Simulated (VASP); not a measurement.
# Fe (Im-3m) in VASP: single point with PBE

Aim: the single point of Fe with PBE.

Program: VASP 6.6.1. These are calculated values, not measurements. Logs are shortened: lines on timing, memory, paths and dates and some standing lists are left out, and cuts for length are marked.

## (1) The cell of the first run

It takes space group Im-3m (No. 229, cubic). Conventional cell: a = 2.855 Å, b = 2.855 Å, c = 2.855 Å, α = 90.00°, β = 90.00°, γ = 90.00°. Within 3.3 Å of Fe (site symmetry m-3m) lie 14 Fe at 2.47 to 2.85 Å.

## (2) Single point, PBE

INCAR

```
SYSTEM = Fe
PREC = Accurate
ENCUT = 600
EDIFF = 1E-6
ISMEAR = -1
SIGMA = 0.1
LREAL = .FALSE.
LASPH = .TRUE.
NELM = 120
ALGO = Normal
ISIF = 2
LWAVE = .FALSE.
LCHARG = .FALSE.
GGA = PE
NBANDS = 15
ISYM = 0
GGA_COMPAT = .FALSE.
```

KPOINTS

```
Automatic mesh
0
G
  13 8 15
  0 0 0
```

POSCAR

```
Fe
1.0
    0.0000000000      0.0000000000     -2.8550000000
    2.8550000000     -2.8550000000      0.0000000000
   -1.4275000000     -1.4275000000      1.4275000000
Fe
2
Direct
    0.0000000000      0.0000000000      0.0000000000
    0.5000000000      0.5000000000      0.0000000000
```

Potentials or basis: VASP PAW PBE potentials, release 64 (Fe).

Command:

```bash
> cat potpaw_PBE.64/Fe/POTCAR > POTCAR
> mpirun -np 1 vasp_std > vasp.out
```

OUTCAR:

```text
SYSTEM = Fe
   PREC = Accurate
   ENCUT = 600
   EDIFF = 1E-6
   ISMEAR = -1
   LREAL = .FALSE.
   LASPH = .TRUE.
   NELM = 120
   ISIF = 2
   GGA = PE
   ISYM = 0

 ion  position               nearest neighbor table
   1  0.000  0.000  0.000-   2 2.47   2 2.47   2 2.47   2 2.47   2 2.85   2 2.85   2 2.85   2 2.85

   2  0.500  0.500  0.000-   1 2.47   1 2.47   1 2.47   1 2.47   1 2.85   1 2.85   1 2.85   1 2.85

IMPORTANT INFORMATION: All symmetrisations will be switched off!
NOSYMM: (Re-)initialisation of all symmetry stuff for point group C_1.

----------------------------------------------------------------------------------------

                                     Primitive cell

  volume of cell :      23.2712

  direct lattice vectors                    reciprocal lattice vectors
     0.000000000  0.000000000 -2.855000000    -0.175131349 -0.175131349 -0.350262697
     2.855000000 -2.855000000  0.000000000     0.175131349 -0.175131349  0.000000000
    -1.427500000 -1.427500000  1.427500000    -0.350262697 -0.350262697  0.000000000

  length of vectors
     2.855000000  4.037579721  2.472502528     0.428982442  0.247673128  0.495346257

  position of ions in fractional coordinates (direct lattice)
     0.000000000  0.000000000  0.000000000
     0.500000000  0.500000000  0.000000000

  ion indices of the primitive-cell ions
   primitive index   ion index
                 1           1
                 2           2

----------------------------------------------------------------------------------------

 KPOINTS: Automatic mesh

Automatic generation of k-mesh.
 Grid dimensions read from file:
 generate k-points for:   13    8   15

 Generating k-lattice:

  Cartesian coordinates                     Fractional coordinates (reciprocal lattice)
    -0.013471642 -0.013471642 -0.026943284     0.076923077  0.000000000  0.000000000
     0.021891419 -0.021891419  0.000000000     0.000000000  0.125000000  0.000000000
    -0.023350846 -0.023350846  0.000000000     0.000000000  0.000000000  0.066666667

  Length of vectors
     0.032998649  0.030959141  0.033023084

  Shift w.r.t. Gamma in fractional coordinates (k-lattice)
     0.000000000  0.000000000  0.000000000

 -----------------------------------------------------------------------------
|                                                                             |
|           W    W    AA    RRRRR   N    N  II  N    N   GGGG   !!!           |
|           W    W   A  A   R    R  NN   N  II  NN   N  G    G  !!!           |
|           W    W  A    A  R    R  N N  N  II  N N  N  G       !!!           |
|           W WW W  AAAAAA  RRRRR   N  N N  II  N  N N  G  GGG   !            |
|           WW  WW  A    A  R   R   N   NN  II  N   NN  G    G                |
|           W    W  A    A  R    R  N    N  II  N    N   GGGG   !!!           |
|                                                                             |
|     Your reciprocal lattice and k-lattice belong to different lattice       |
|     classes:                                                                |
|                                                                             |
|        The reciprocal lattice is base centered orthorhombic,                |
|        whereas your k-lattice is simple monoclinic.                         |
|                                                                             |
|     Results are often still useful ...                                      |
|                                                                             |
 -----------------------------------------------------------------------------

 WARNING: IBZKPT: internal override: KBLOWUP is changed to .FALSE.
      ... skipping the blow-up phase ...

 Subroutine IBZKPT returns following result:
 ===========================================

 Found    781 irreducible k-points:

 Following reciprocal coordinates:
            Coordinates               Weight
  0.000000  0.000000  0.000000      1.000000
  0.076923  0.000000  0.000000      2.000000
  0.153846  0.000000  0.000000      2.000000
  0.230769  0.000000  0.000000      2.000000
  0.307692  0.000000  0.000000      2.000000
  0.384615  0.000000  0.000000      2.000000
[... 16 lines left out ...]
  0.153846  0.250000 -0.000000      2.000000
  0.230769  0.250000  0.000000      2.000000
 [... further k-points ...]
   k-points           NKPTS =    781   k-points in BZ     NKDIM =    781   number of bands    NBANDS=     15
   number of dos      NEDOS =    301   number of ions     NIONS =      2
   total plane-waves  NPLWV =  15360
   dimension x,y,z NGX =    24 NGY =   32 NGZ =   20
   dimension x,y,z NGXF=    48 NGYF=   64 NGZF=   40
   ions per type =               2
   NGX,Y,Z   is equivalent  to a cutoff of  13.98, 13.18, 13.45 a.u.
   NGXF,Y,Z  is equivalent  to a cutoff of  27.95, 26.35, 26.90 a.u.
 SYSTEM =  Fe
   PREC   = accura    normal or accurate (medium, high low for compatibility)
   ISTART =      0    job   : 0-new  1-cont  2-samecut
   ICHARG =      2    charge: 1-file 2-atom 10-const
   ISPIN  =      1    spin polarized calculation?
   LNONCOLLINEAR =      F non collinear calculations
   LSORBIT =      F    spin-orbit coupling
   LASPH  =      T    aspherical Exc in radial PAW
   ENCUT  =  600.0 eV  44.10 Ry    6.64 a.u.   5.70  8.06  4.94*2*pi/ulx,y,z
   NELM   =    120;   NELMIN=  2; NELMDL= -5     # of ELM steps
   EDIFF  = 0.1E-05   stopping-criterion for ELM
   LREAL  =      F    real-space projection
   EDIFFG = 0.1E-04   stopping-criterion for IOM
   NSW    =      0    number of steps for IOM
   IBRION =     -1    ionic relax: 0-MD 1-quasi-New 2-CG
   NFREE  =      0    steps in history (QN), initial steepest desc. (CG)
   ISIF   =      2    stress and relaxation
   ISYM   =      0    0-nonsym 1-usesym 2-fastsym
   POTIM  = 0.5000    time-step for ionic-motion
   TEBEG  =    0.0;   TEEND  =   0.0 temperature during run
   PSTRESS=    0.0 pullay stress
   NELECT =      16.0000    total number of electrons
   NUPDOWN=      -1.0000    fix difference up-down
   EMIN   =  10.00;   EMAX   =-10.00  energy-range for DOS
   EFERMI =   0.00;   METHOD = LEGACY
   ISMEAR =    -1;   SIGMA  =   0.10  broadening in eV -4-tet -1-fermi 0-gaus
   EFERMI_NEDOS =   21; number of points for ismear=-14 and -15
   IALGO  =     38    algorithm
   IMIX   =      4    mixing-type and parameters
     AMIX     =   0.40;   BMIX     =  1.00
     AMIX_MAG =   1.60;   BMIX_MAG =  1.00
  volume/ion in A,a.u.               =      11.64        78.52
  Fermi-wavevector in a.u.,A,eV,Ry     =   1.444914  2.730492 28.405929  2.087777
  Thomas-Fermi vector in A             =   2.563155
   LORBIT       =      0    0 simple, 1 ext, 2 COOP (PROOUT), +10 PAW based schemes
   GGA     = PE    functional components
   LHFCALC =     F    Hartree Fock is set to
   AEXX    =    0.0000 exact exchange contribution
   IVDW    =     0    specifies the selected vdW correction
   LEPSILON=     F    determine dielectric tensor
   LRPA    =     F    only Hartree local field effects (RPA)
 non-spin polarized calculation
  energy-cutoff  :      600.00
  volume of cell :       23.27
 maximum number of plane-waves:       804
   NGX = 11   NGY = 17   NGZ =  9

 number of electron      15.9999996 magnetization

 Free energy of the ion-electron system (eV)
  ---------------------------------------------------
  ext. energy  EPLUGINS =         0.00000000
  ---------------------------------------------------
  free energy    TOTEN  =       -15.47379467 eV

  energy without entropy =      -15.23111358  energy(sigma->0) =      -15.35245412

 E-fermi :   5.6301     XC(G=0): -13.0272

 val. band max:        5.6294943565   @ k =   0.2308   0.1250   0.3333
 cond. band min:       5.6302951569   @ k =   0.0769   0.3750   0.4000
 fundamental gap:      0.0008008004
 Fermi energy:         5.6301192304

 k-point     1 :       0.0000    0.0000    0.0000
  band No.  band energies     occupation
      1      -2.6507      2.00000
      2       1.3326      2.00000
      3       2.9791      2.00000
      4       4.0932      2.00000
      5       4.0933      2.00000
      6       4.0938      2.00000
      7       5.5746      1.27062
      8       5.6033      1.13342
      9       5.6035      1.13256
     10       5.8080      0.28898
     11       6.1346      0.01280
     12       6.7942      0.00002
     13      13.2389      0.00000
     14      23.7475      0.00000
     15      25.6722      0.00000

 k-point     2 :       0.0769    0.0000    0.0000
  band No.  band energies     occupation
      1      -2.4700      2.00000
      2       1.4549      2.00000
      3       2.9994      2.00000
      4       4.0532      2.00000
      5       4.0716      2.00000
      6       4.1962      2.00000
      7       5.1583      1.98229
      8       5.5490      1.38454
      9       5.5568      1.35123
     10       5.6086      1.10698
     11       6.1356      0.01268
     12       7.5921      0.00000
     13      13.2566      0.00000
     14      22.6946      0.00000
     15      24.9838      0.00000

 k-point     3 :       0.1538    0.0000    0.0000
  band No.  band energies     occupation
      1      -1.9420      2.00000
      2       1.7931      2.00000
      3       3.0367      2.00000
      4       3.9361      2.00000
      5       3.9939      2.00000
      6       4.3675      1.99999
      7       4.4977      1.99998
      8       5.4196      1.78290
      9       5.5382      1.42958
     10       5.6345      0.97794
     11       6.0696      0.02439
     12       8.8984      0.00000
     13      13.3198      0.00000
     14      20.0352      0.00000
     15      24.7356      0.00000

 k-point     4 :       0.2308    0.0000    0.0000
  band No.  band energies     occupation
      1      -1.1125      2.00000
      2       2.2528      2.00000
      3       3.0499      2.00000
      4       3.7391      2.00000
      5       3.7659      2.00000
      6       3.8320      2.00000
      7       4.9821      1.99694
      8       5.2961      1.93154
      9       5.5893      1.20146
     10       5.6942      0.69001
     11       5.9622      0.06971
     12      10.3886      0.00000
     13      13.4229      0.00000
     14      17.2445      0.00000
     15      24.6202      0.00000
[... 307 lines left out ...]
 k-point    22 :       0.0769    0.2500   -0.0000
  band No.  band energies     occupation
      1      -1.8526      2.00000
      2       1.2276      2.00000
      3       3.1456      2.00000
      4       3.9160      2.00000
      5       3.9799      2.00000
      6       4.3079      2.00000
      7       4.5485      1.99996
      8       5.4022      1.81433
      9       5.4918      1.59916
     10       5.6399      0.95136
     11       5.8542      0.19225
     12       6.6583      0.00007
     13      16.1397      0.00000
     14      23.3826      0.00000
     15      25.9371      0.00000

 k-point    23 :       0.1538    0.2500   -0.0000
  band No.  band energies     occupation
      1      -1.3535      2.00000
      2       1.6038      2.00000
      3       3.1454      2.00000
      4       3.7650      2.00000
      5       3.8140      2.00000
      6       3.9530      2.00000
      7       4.8119      1.99944
      8       5.3509      1.88454
      9       5.4283      1.76545
     10       5.6554      0.87410
     11       5.9044      0.12098
     12       7.3987      0.00000
     13      16.4120      0.00000
     14      20.7084      0.00000
     15      24.6689      0.00000

 k-point    24 :       0.2308    0.2500    0.0000
  band No.  band energies     occupation
      1      -0.5943      2.00000
      2       2.0479      2.00000
      3       3.0492      2.00000
      4       3.5585      2.00000
      5       3.5656      2.00000
      6       3.9115      2.00000
      7       5.2011      1.97297
      8       5.3602      1.87398
      9       5.4346      1.75193
     10       5.6687      0.80967
     11       5.9136      0.11092
     12       8.2254      0.00000
     13      16.8037      0.00000
     14      17.9953      0.00000
     15      22.0165      0.00000

 [... further k-points ...]
[... 5 lines left out ...]
  --------------------------------------------------------------------------------------
  -------------------------------------------------------------------------------------
  Total       -3.0630193     -3.0630209     -3.0492889      0.0033212     -0.0044307     -0.0044320
  in kB     -210.8831976   -210.8833069   -209.9378816      0.2286586     -0.3050465     -0.3051332
  external PRESSURE =    -210.5681287 kB  Pullay stress =       0.0000000 kB

 VOLUME and BASIS-vectors are now :
 -----------------------------------------------------------------------------
  energy-cutoff  :      600.00
  volume of cell :       23.27
      direct lattice vectors                 reciprocal lattice vectors
     0.000000000  0.000000000 -2.855000000    -0.175131349 -0.175131349 -0.350262697
     2.855000000 -2.855000000  0.000000000     0.175131349 -0.175131349  0.000000000
    -1.427500000 -1.427500000  1.427500000    -0.350262697 -0.350262697  0.000000000

 POSITION                                       TOTAL-FORCE (eV/Angst)
 -----------------------------------------------------------------------------------
      0.00000      0.00000      0.00000        -0.000000     -0.000000      0.000000
      1.42750     -1.42750     -1.42750         0.000000      0.000000     -0.000000
 -----------------------------------------------------------------------------------
    total drift:                                0.000001     -0.000000      0.000000

  FREE ENERGIE OF THE ION-ELECTRON SYSTEM (eV)
  ---------------------------------------------------
  free  energy   TOTEN  =       -15.4737946680 eV

  energy  without entropy=      -15.2311135772  energy(sigma->0) =      -15.35245412
```

It took 6.8 min on 1 thread of Oxide Virtual Turin-like, shared host; peak memory 0.36 GiB.

What came out:

- Free energy: -15.4738 eV
- Pressure: -21.1 GPa
- Band gap on the k mesh: zero (bands 8 and 9 overlap by 1.59 eV)

Caveat: the cell stands under tension; the run has no spin polarisation. Spin polarisation is off, so any magnetic state and its effect on volume and gap are missing.
